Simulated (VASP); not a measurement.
A run of VASP 6.6.1 is set up as follows.

Contents of INCAR:

```
  PREC = Accurate
  ENCUT = 520
  EDIFF = 1E-6
  ISMEAR = 0
  SIGMA = 0.01
  LREAL = False
  LASPH = True
  NELM = 60
  ALGO = Normal
  ISIF = 2
  LWAVE = False
  LCHARG = False
  NBANDS = 20
```

Contents of KPOINTS:

```
regular mesh
0
Gamma
  12 12 2
```

POSCAR

```
Al2O3
1.0
    2.8843249500      0.0000000000      0.0000000000
   -1.4421624700      2.4978986800      0.0000000000
    0.0000000000      0.0000000000      9.3367544600
Al O
2 3
Direct
    0.0000000000      0.0000000000      0.1499923300
    0.0000000000      0.0000000000      0.8500076700
    0.3283291272      0.6566582543      0.2223169200
    0.6666666667      0.3333333333      0.0000000000
    0.3333333333      0.6666666667      0.7776830800
```

Potentials or basis: VASP PAW LDA potentials, release 64 (Al, O).

Command:

```bash
$ cat potpaw_LDA.64/Al/POTCAR potpaw_LDA.64/O/POTCAR > POTCAR
$ mpirun -np 1 vasp_std > vasp.out
```

(1) Predict the pressure.

(2) Predict the band gap on the k mesh.

Results:

(1) -6.4 GPa.

(2) 4.74 eV (least direct gap 4.99 eV).

Caveat: the cell stands under tension.

Time and hardware: the LDA single point behind this (5 atoms in its input) needed 1.9 min of wall time on one MPI rank of Intel Xeon 8259CL. The host was shared with other jobs, which can slow a run.
